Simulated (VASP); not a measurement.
## SiP5: single point with PBE

SiP5:

```
Si P
1.0
     5.00261    0.00000    0.00000
    -2.50131    4.33239    0.00000
     0.00000    0.00000    6.96962
Si P
1 5
Direct
  0.00000 0.00000 0.50000
  0.46209 0.00000 0.50000
  0.00000 0.46209 0.50000
  0.53791 0.53791 0.50000
  0.00000 0.00000 0.13970
  0.00000 0.00000 0.86030
```

The cell was generated, and may not be a known phase.

```yaml
Program: VASP 6.6.1
Task: single point
Functional: PBE
Potentials_or_basis: VASP PAW PBE potentials, release 64 (Si, P)
Cutoff: 500 eV
k_mesh: 4 × 4 × 3
Occupations: gaussian, width 0.2 eV
Spin: no spin polarisation
```

```
Pressure               : 0.5 GPa
Largest force          : 0.105 eV/Å
Band gap on the k mesh : zero (an odd number of electrons rules out a gap without spin polarisation)
```

Forces on the atoms (eV/Å):
```
Si   0.000  0.000  0.000
P    0.009  0.000  0.000
P   -0.005  0.008  0.000
P   -0.005 -0.008  0.000
P    0.000  0.000 -0.105
P    0.000  0.000  0.105
```

Stress tensor (GPa, compression positive):
```
0.64 0.00 0.00
0.00 0.64 0.00
0.00 0.00 0.30
```

Levels at points of the mesh, in eV from the Fermi level:
```csv
k point,band 11,band 12,band 13,band 14,band 15,band 16,band 17,band 18
"(0.00, 0.00, 0.00)",-1.97,-1.97,-1.77,0.06,0.06,1.11,1.11,1.28
"(0.50, 0.00, 0.00)",-2.04,-1.77,-1.54,-0.86,-0.65,-0.36,0.98,1.86
```

It took 27 s on 1 thread of Intel Xeon 8481C, on a shared host, peak memory 0.25 GiB.

Caveat: the k points lie up to 0.36 Å⁻¹ apart, too coarse for converged energies and pressures of a metal; an odd number of electrons without spin polarisation forces a metal; a magnetic or distorted state may lie lower.
